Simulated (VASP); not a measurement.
Input of a VASP 6.6.1 run:

File POSCAR:

```
ZnS
1.0
    1.8914047594      1.0920030487     15.4990769899
   -1.8914047594      1.0920030487     15.4990769899
    0.0000000000     -2.1840060923     15.4990769902
Zn S
5 5
Direct
    0.0001022500      0.0001022500      0.0001022500
    0.7333728500      0.7333728500      0.7333728500
    0.4666362500      0.4666362500      0.4666362500
    0.8666905400      0.8666905400      0.8666905400
    0.6000614800      0.6000614800      0.6000614800
    0.0500439400      0.0500439400      0.0500439400
    0.7832305200      0.7832305200      0.7832305200
    0.5165833900      0.5165833900      0.5165833900
    0.9166225600      0.9166225600      0.9166225600
    0.6499962200      0.6499962200      0.6499962200
```

The input INCAR.step1:

```
ALGO = Normal
EDIFF = 1E-5
ENCUT = 610
GGA = PE
GGA_COMPAT = F
ISMEAR = -1
KPAR = 8
LASPH = T
LCHARG = F
LREAL = F
LWAVE = T
NBANDS = 56
NELM = 120
PREC = Accurate
SIGMA = 0.02
```

Contents of INCAR.step2:

```
ALGO = Normal
EDIFF = 1E-6
ENCUT = 610
GGA_COMPAT = F
ISIF = 2
ISMEAR = -1
ISTART = 1
KPAR = 8
LASPH = T
LCHARG = T
LMIXTAU = T
LREAL = F
LVHAR = T
LWAVE = F
METAGGA = R2SCAN
NBANDS = 56
NELM = 120
PREC = Accurate
SIGMA = 0.02
```

KPOINTS

```
k-points
0
Gamma
  6 6 6
```

Potentials or basis: VASP PAW PBE potentials, release 64 (Zn, S).

Run with:

```sh
$ cat potpaw_PBE.64/Zn/POTCAR potpaw_PBE.64/S/POTCAR > POTCAR
$ cp INCAR.step1 INCAR
$ mpirun -np 8 vasp_std > vasp.out
$ cp INCAR.step2 INCAR
$ mpirun -np 8 vasp_std > vasp.out
```

Question: Estimate the largest force.

Answer: 0.021 eV/Å.

Question: Predict the pressure.

Answer: 1.6 GPa.

Question: What does it give for the band gap on the k mesh?

Answer: 2.87 eV.

Forces on the atoms (eV/Å):
```
Zn   0.000  0.000 -0.014
Zn   0.000  0.000  0.021
Zn   0.000  0.000  0.002
Zn   0.000  0.000 -0.004
Zn   0.000  0.000  0.018
S    0.000  0.000 -0.006
S    0.000  0.000 -0.005
S    0.000  0.000 -0.004
S    0.000  0.000 -0.005
S    0.000  0.000 -0.004
```

Caveat: the PAW data sets were made with another functional, which shifts forces and pressure a little. r2SCAN opens gaps a little over a GGA but as a rule still falls short of measured ones.

The r2SCAN single point behind this (10 atoms in its input) took 59 min (wall time) on 8 MPI ranks of AMD EPYC 9R45 (Zen 5). The host was shared with other jobs.
